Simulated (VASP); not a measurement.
Input of a VASP 6.6.1 run:

Contents of INCAR:

```
  ALGO = Normal
  EDIFF = 1E-6
  ENCUT = 400
  GGA = PS
  GGA_COMPAT = False
  ISIF = 2
  ISMEAR = 0
  LASPH = True
  LCHARG = False
  LREAL = False
  LWAVE = False
  NBANDS = 40
  NELM = 120
  PREC = Accurate
  SIGMA = 0.1
```

Contents of KPOINTS:

```
k-points
0
Gamma
  3 3 3
```

POSCAR

```
In3Hg2
1.0
    5.3044900000      0.1151750000      0.1748560000
   -2.5525000000      4.5900230000     -0.0620400000
    0.2088310000      0.0350120000      6.3236550000
In Hg
3 2
Direct
    0.0499787311      0.0226248788      0.9601846664
    0.0128307571      0.9793813160      0.4500585946
    0.7079471156      0.3807849422      0.2926010507
    0.3216439379      0.6399835912      0.2614605334
    0.6111266387      0.2813573279      0.7678191250
```

Potentials or basis: VASP PAW PBE potentials, release 64 (In_d, Hg).

The run is started by

```console
$ cat potpaw_PBE.64/In_d/POTCAR potpaw_PBE.64/Hg/POTCAR > POTCAR
$ mpirun -np 1 vasp_std > vasp.out
```

(1) Estimate the band gap on the k mesh.

(2) Estimate the largest force.

## Answers

(1) zero (an odd number of electrons rules out a gap without spin polarisation).

(2) 0.855 eV/Å.

Caveat: the k points lie up to 0.45 Å⁻¹ apart, too coarse for converged energies and pressures of a metal; the PAW data sets were made with another functional, which shifts forces and pressure a little; spin-orbit coupling is left out, which moves the levels of the heavy elements.

Run time: the PBEsol single point behind this (5 atoms in its input) needed 56 s (wall time) on one MPI rank of Intel Xeon (Emerald Rapids). The host was shared with other jobs.
